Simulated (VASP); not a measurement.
NbTe2, 3 atoms in the cell. The structure is trigonal, space group P-3m1 (No. 164). Conventional cell: a = 4.063 Å, b = 4.063 Å, c = 6.554 Å, α = 90.00°, β = 90.00°, γ = 120.00°. Nb (site symmetry -3m) has 6 Te at 2.87 Å within 3.8 Å. Te (site symmetry 3m) has 3 Nb at 2.87 Å within 3.8 Å. 

```yaml
Program: VASP 6.6.1
Task: single point
Functional: LDA
Potentials_or_basis: VASP PAW LDA potentials, release 64 (Nb_sv, Te)
Cutoff: 500 eV
k_mesh: 5 × 5 × 3
Occupations: gaussian, width 0.05 eV
Spin: collinear spin
Starting_moments: "[1.0, -0.1, -0.1] μB"
Fixed_moment: 0.9 μB
Hubbard_terms: Nb d U = 6.0 eV
Dipole_correction: no
Further_INCAR_settings: ALGO = Normal; EDIFF = 1e-06; NBANDS = 24
```

Potentials or basis: VASP PAW LDA potentials, release 64 (Nb_sv, Te).

The run is started by

```sh
$ cat potpaw_LDA.64/Nb_sv/POTCAR potpaw_LDA.64/Te/POTCAR > POTCAR
$ mpirun -np 1 vasp_std > vasp.out
```

Hardware: 1 thread of Intel Xeon 8481C, with other jobs on the host.

Task: Estimate the wall time of this run.

Result: Wall time 2.5 min on 1 thread of Intel Xeon 8481C, on a shared host, peak memory 0.2 GiB. Counts: scf iterations 28, k points 12.
